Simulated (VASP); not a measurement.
# Ba (Im-3m) in VASP: single point with r2SCAN

Aim: the single point of Ba with r2SCAN.

Everything below comes from runs of VASP 6.6.1. Logs are shortened: lines on timing, memory, paths and dates and some standing lists are left out, and cuts for length are marked.

## (1) The cell of the first run

It takes space group Im-3m (No. 229, cubic). Conventional cell: a = 5.073 Å, b = 5.073 Å, c = 5.073 Å, α = 90.00°, β = 90.00°, γ = 90.00°. Ba (site symmetry m-3m) has 14 Ba at 4.39 to 5.07 Å within 5.8 Å.

## (2) Single point, r2SCAN

Contents of POSCAR:

```
Ba
1.0
   -2.5367438268      2.5367438268      2.5367438268
    2.5367438268     -2.5367438268      2.5367438268
    2.5367438268      2.5367438268     -2.5367438268
Ba
1
Direct
    0.0000000000      0.0000000000      0.0000000000
```

Contents of INCAR.step1:

```
SYSTEM = Ba
PREC     = Accurate       ! precision mode
ENCUT    = 550            ! plane-wave cutoff, eV
ISMEAR   = -1             ! smearing method
SIGMA    = 0.1            ! smearing width, eV
LREAL    = .False.        ! projectors in reciprocal space
LASPH    = .True.         ! aspherical terms in the spheres
NELM     = 120            ! most SCF steps
NBANDS   = 11             ! bands
GGA      = PE             ! functional
ALGO     = Normal         ! electronic algorithm
EDIFF    = 1E-5           ! SCF threshold, eV
LWAVE    = .True.         ! write WAVECAR
LCHARG   = .False.        ! write CHGCAR
GGA_COMPAT= .False.
```

Contents of INCAR.step2:

```
SYSTEM = Ba
PREC     = Accurate       ! precision mode
ENCUT    = 550            ! plane-wave cutoff, eV
EDIFF    = 1E-6           ! SCF threshold, eV
ISMEAR   = -1             ! smearing method
SIGMA    = 0.1            ! smearing width, eV
LREAL    = .False.        ! projectors in reciprocal space
LASPH    = .True.         ! aspherical terms in the spheres
NELM     = 120            ! most SCF steps
ALGO     = Normal         ! electronic algorithm
ISIF     = 2              ! what is computed and relaxed
LWAVE    = .False.        ! write WAVECAR
LCHARG   = .False.        ! write CHGCAR
METAGGA  = R2SCAN         ! meta-GGA
LMIXTAU  = .True.       
NBANDS   = 11             ! bands
ISTART   = 1            
GGA_COMPAT= .False.
```

Contents of KPOINTS:

```
Automatic mesh
0
Gamma
  9 9 9
  0 0 0
```

Potentials or basis: VASP PAW PBE potentials, release 64 (Ba_sv).

Command:

```
$ cat potpaw_PBE.64/Ba_sv/POTCAR > POTCAR
$ cp INCAR.step1 INCAR
$ mpirun -np 1 vasp_std > vasp.out
$ cp INCAR.step2 INCAR
$ mpirun -np 1 vasp_std > vasp.out
```

OUTCAR:

```text
SYSTEM = Ba
   PREC = Accurate
   ENCUT = 550
   EDIFF = 1E-6
   ISMEAR = -1
   LREAL = .False.
   LASPH = .True.
   NELM = 120
   ISIF = 2
   METAGGA = R2SCAN
   ISTART = 1

 ion  position               nearest neighbor table
   1  0.000  0.000  0.000-

  LATTYP: Found a body centered cubic cell.
 ALAT       =     5.0734876536

  Lattice vectors:

 A1 = (  -2.5367438268,   2.5367438268,   2.5367438268)
 A2 = (   2.5367438268,  -2.5367438268,   2.5367438268)
 A3 = (   2.5367438268,   2.5367438268,  -2.5367438268)

Analysis of symmetry for initial positions (statically):
=====================================================================
 Subroutine PRICEL returns:
 Original cell was already a primitive cell.

 Routine SETGRP: Setting up the symmetry group for a
 body centered cubic supercell.

 Subroutine GETGRP returns: Found 48 space group operations
 (whereof 48 operations were pure point group operations)
 out of a pool of 48 trial point group operations.

The static configuration has the point symmetry O_h .

Analysis of symmetry for dynamics (positions and initial velocities):
=====================================================================
 Subroutine PRICEL returns:
 Original cell was already a primitive cell.

 Routine SETGRP: Setting up the symmetry group for a
 body centered cubic supercell.

 Subroutine GETGRP returns: Found 48 space group operations
 (whereof 48 operations were pure point group operations)
 out of a pool of 48 trial point group operations.

The dynamic configuration has the point symmetry O_h .

 Subroutine INISYM returns: Found 48 space group operations
 (whereof 48 operations are pure point group operations),
 and found     1 'primitive' translations

----------------------------------------------------------------------------------------

                                     Primitive cell

  volume of cell :      65.2965

  direct lattice vectors                    reciprocal lattice vectors
    -2.536743827  2.536743827  2.536743827     0.000000000  0.197103072  0.197103072
     2.536743827 -2.536743827  2.536743827     0.197103072  0.000000000  0.197103072
     2.536743827  2.536743827 -2.536743827     0.197103072  0.197103072  0.000000000

  length of vectors
     4.393769194  4.393769194  4.393769194     0.278745837  0.278745837  0.278745837

  position of ions in fractional coordinates (direct lattice)
     0.000000000  0.000000000  0.000000000

  ion indices of the primitive-cell ions
   primitive index   ion index
                 1           1

----------------------------------------------------------------------------------------

 KPOINTS: Automatic mesh

Automatic generation of k-mesh.
 Grid dimensions read from file:
 generate k-points for:    9    9    9

 Generating k-lattice:

  Cartesian coordinates                     Fractional coordinates (reciprocal lattice)
     0.000000000  0.021900341  0.021900341     0.111111111  0.000000000  0.000000000
     0.021900341  0.000000000  0.021900341     0.000000000  0.111111111  0.000000000
     0.021900341  0.021900341  0.000000000     0.000000000  0.000000000  0.111111111

  Length of vectors
     0.030971760  0.030971760  0.030971760

  Shift w.r.t. Gamma in fractional coordinates (k-lattice)
     0.000000000  0.000000000  0.000000000

 Subroutine IBZKPT returns following result:
 ===========================================

 Found     35 irreducible k-points:

 Following reciprocal coordinates:
            Coordinates               Weight
  0.000000  0.000000  0.000000      1.000000
  0.111111  0.000000  0.000000     12.000000
  0.222222  0.000000  0.000000     12.000000
  0.333333  0.000000  0.000000     12.000000
  0.444444  0.000000  0.000000     12.000000
  0.111111  0.111111  0.000000     24.000000
[... 16 lines left out ...]
 -0.333333  0.444444  0.111111     48.000000
 -0.444444 -0.444444  0.111111     24.000000
 [... further k-points ...]
   k-points           NKPTS =     35   k-points in BZ     NKDIM =     35   number of bands    NBANDS=     11
   number of dos      NEDOS =    301   number of ions     NIONS =      1
   total plane-waves  NPLWV =  46656
   dimension x,y,z NGX =    36 NGY =   36 NGZ =   36
   dimension x,y,z NGXF=    72 NGYF=   72 NGZF=   72
   ions per type =               1
   NGX,Y,Z   is equivalent  to a cutoff of  13.62, 13.62, 13.62 a.u.
   NGXF,Y,Z  is equivalent  to a cutoff of  27.24, 27.24, 27.24 a.u.
 SYSTEM =  Ba
   PREC   = accura    normal or accurate (medium, high low for compatibility)
   ISTART =      1    job   : 0-new  1-cont  2-samecut
   ICHARG =      0    charge: 1-file 2-atom 10-const
   ISPIN  =      1    spin polarized calculation?
   LNONCOLLINEAR =      F non collinear calculations
   LSORBIT =      F    spin-orbit coupling
   LASPH  =      T    aspherical Exc in radial PAW
   ENCUT  =  550.0 eV  40.42 Ry    6.36 a.u.   8.40  8.40  8.40*2*pi/ulx,y,z
   NELM   =    120;   NELMIN=  2; NELMDL=  0     # of ELM steps
   EDIFF  = 0.1E-05   stopping-criterion for ELM
   LREAL  =      F    real-space projection
   EDIFFG = 0.1E-04   stopping-criterion for IOM
   NSW    =      0    number of steps for IOM
   IBRION =     -1    ionic relax: 0-MD 1-quasi-New 2-CG
   NFREE  =      0    steps in history (QN), initial steepest desc. (CG)
   ISIF   =      2    stress and relaxation
   ISYM   =      2    0-nonsym 1-usesym 2-fastsym
   POTIM  = 0.5000    time-step for ionic-motion
   TEBEG  =    0.0;   TEEND  =   0.0 temperature during run
   PSTRESS=    0.0 pullay stress
   NELECT =      10.0000    total number of electrons
   NUPDOWN=      -1.0000    fix difference up-down
   EMIN   =  10.00;   EMAX   =-10.00  energy-range for DOS
   EFERMI =   0.00;   METHOD = LEGACY
   ISMEAR =    -1;   SIGMA  =   0.10  broadening in eV -4-tet -1-fermi 0-gaus
   EFERMI_NEDOS =   21; number of points for ismear=-14 and -15
   IALGO  =     38    algorithm
   IMIX   =      4    mixing-type and parameters
     AMIX     =   0.40;   BMIX     =  1.00
     AMIX_MAG =   1.60;   BMIX_MAG =  1.00
  volume/ion in A,a.u.               =      65.30       440.64
  Fermi-wavevector in a.u.,A,eV,Ry     =   0.875881  1.655174 10.437937  0.767167
  Thomas-Fermi vector in A             =   1.995613
   LORBIT       =      0    0 simple, 1 ext, 2 COOP (PROOUT), +10 PAW based schemes
   METAGGA = R2SCAN    functional components
   LHFCALC =     F    Hartree Fock is set to
   AEXX    =    0.0000 exact exchange contribution
   IVDW    =     0    specifies the selected vdW correction
   LEPSILON=     F    determine dielectric tensor
   LRPA    =     F    only Hartree local field effects (RPA)
 non-spin polarized calculation
  energy-cutoff  :      550.00
  volume of cell :       65.30
 maximum number of plane-waves:      1961
 NGX is ok and might be reduce to    36

 number of electron      10.0000000 magnetization

 Free energy of the ion-electron system (eV)
  ---------------------------------------------------
  ext. energy  EPLUGINS =         0.00000000
  ---------------------------------------------------
  free energy    TOTEN  =       -26.45338288 eV

  energy without entropy =      -26.41113495  energy(sigma->0) =      -26.43225891

 E-fermi :   1.6213     XC(G=0):  -7.7083

 val. band max:        1.4817773576   @ k =  -0.4444  -0.4444   0.2222
 cond. band min:       1.6241378666   @ k =  -0.4444  -0.4444   0.2222
 fundamental gap:      0.1423605090
 Fermi energy:         1.6212871089

 k-point     1 :       0.0000    0.0000    0.0000
  band No.  band energies     occupation
      1     -28.3674      2.00000
      2     -12.9176      2.00000
      3     -12.9176      2.00000
      4     -12.9176      2.00000
      5      -1.2587      2.00000
      6       3.7056      0.00000
      7       3.7056      0.00000
      8       3.7056      0.00000
      9       5.0152      0.00000
     10       5.0152      0.00000
     11       8.7922      0.00000

 k-point     2 :       0.1111    0.0000    0.0000
  band No.  band energies     occupation
      1     -28.3627      2.00000
      2     -12.9704      2.00000
      3     -12.9334      2.00000
      4     -12.9181      2.00000
      5      -1.0281      2.00000
      6       3.5096      0.00000
      7       3.5620      0.00000
      8       3.9368      0.00000
      9       4.7574      0.00000
     10       5.0008      0.00000
     11       9.0470      0.00000

 k-point     3 :       0.2222    0.0000    0.0000
  band No.  band energies     occupation
      1     -28.3509      2.00000
      2     -13.1000      2.00000
      3     -12.9730      2.00000
      4     -12.9193      2.00000
      5      -0.4128      2.00000
      6       3.0216      0.00000
      7       3.1011      0.00000
      8       4.6087      0.00000
      9       4.7498      0.00000
     10       5.0388      0.00000
     11       9.2285      0.00000

 k-point     4 :       0.3333    0.0000    0.0000
  band No.  band energies     occupation
      1     -28.3373      2.00000
      2     -13.2410      2.00000
      3     -13.0173      2.00000
      4     -12.9208      2.00000
      5       0.3203      2.00000
      6       2.5897      0.00012
      7       2.7305      0.00003
      8       4.9953      0.00000
      9       5.2355      0.00000
     10       5.6422      0.00000
     11       8.3838      0.00000
[... 239 lines left out ...]
 k-point    22 :      -0.4444    0.4444    0.1111
  band No.  band energies     occupation
      1     -28.3251      2.00000
      2     -13.3147      2.00000
      3     -13.0643      2.00000
      4     -12.9567      2.00000
      5       0.9144      1.99830
      6       2.3913      0.00090
      7       2.7480      0.00003
      8       4.3833      0.00000
      9       5.7415      0.00000
     10       6.6807      0.00000
     11       8.2154      0.00000

 k-point    23 :      -0.3333    0.4444    0.1111
  band No.  band energies     occupation
      1     -28.3244      2.00000
      2     -13.2649      2.00000
      3     -13.0927      2.00000
      4     -12.9842      2.00000
      5       1.0645      1.99239
      6       2.1081      0.01525
      7       2.9151      0.00000
      8       4.2887      0.00000
      9       5.4440      0.00000
     10       6.3926      0.00000
     11       8.3112      0.00000

 k-point    24 :      -0.4444   -0.4444    0.1111
  band No.  band energies     occupation
      1     -28.3203      2.00000
      2     -13.2961      2.00000
      3     -13.1143      2.00000
      4     -12.9840      2.00000
      5       1.2713      1.94138
      6       2.1433      0.01076
      7       2.7149      0.00004
      8       4.2769      0.00000
      9       5.7726      0.00000
     10       7.1949      0.00000
     11       7.7450      0.00000

 [... further k-points ...]

------------------------ aborting loop because EDIFF is reached ----------------------------------------

  FORCE on cell =-STRESS in cart. coord.  units (eV):
  Direction    XX          YY          ZZ          XY          YZ          ZX
  --------------------------------------------------------------------------------------
  -------------------------------------------------------------------------------------
  Total        0.0226145      0.0226145      0.0226145      0.0000000      0.0000000      0.0000000
  in kB        0.5548901      0.5548901      0.5548901      0.0000000      0.0000000      0.0000000
  external PRESSURE =       0.5548901 kB  Pullay stress =       0.0000000 kB

 VOLUME and BASIS-vectors are now :
 -----------------------------------------------------------------------------
  energy-cutoff  :      550.00
  volume of cell :       65.30
      direct lattice vectors                 reciprocal lattice vectors
    -2.536743827  2.536743827  2.536743827     0.000000000  0.197103072  0.197103072
     2.536743827 -2.536743827  2.536743827     0.197103072  0.000000000  0.197103072
     2.536743827  2.536743827 -2.536743827     0.197103072  0.197103072  0.000000000

 POSITION                                       TOTAL-FORCE (eV/Angst)
 -----------------------------------------------------------------------------------
      0.00000      0.00000      0.00000        -0.000000      0.000000      0.000000
 -----------------------------------------------------------------------------------
    total drift:                               -0.000000      0.000000      0.000000

  FREE ENERGIE OF THE ION-ELECTRON SYSTEM (eV)
  ---------------------------------------------------
  free  energy   TOTEN  =       -26.4533828790 eV

  energy  without entropy=      -26.4111349498  energy(sigma->0) =      -26.43225891
```

Run time: 3 min. Hardware: 1 thread of Intel Xeon 8481C, shared host; peak memory 0.22 GiB.

What came out:

| Item | Value |
| --- | --- |
| Free energy | -26.4534 eV |
| Pressure | 0.1 GPa |
| Band gap on the k mesh | zero (bands 5 and 6 overlap by 0.94 eV) |

Levels at points of the mesh, in eV from the Fermi level:
| k point | band 3 | band 4 | band 5 | band 6 | band 7 | band 8 |
| --- | --- | --- | --- | --- | --- | --- |
| (0.00, 0.00, 0.00) | -14.54 | -14.54 | -2.88 | 2.08 | 2.08 | 2.08 |

Caveat: the PAW data sets were made with another functional, which shifts forces and pressure a little; spin-orbit coupling is left out, which moves the levels of the heavy elements.

The gap in the log of VASP goes by the Fermi energy; the results here count the filled bands.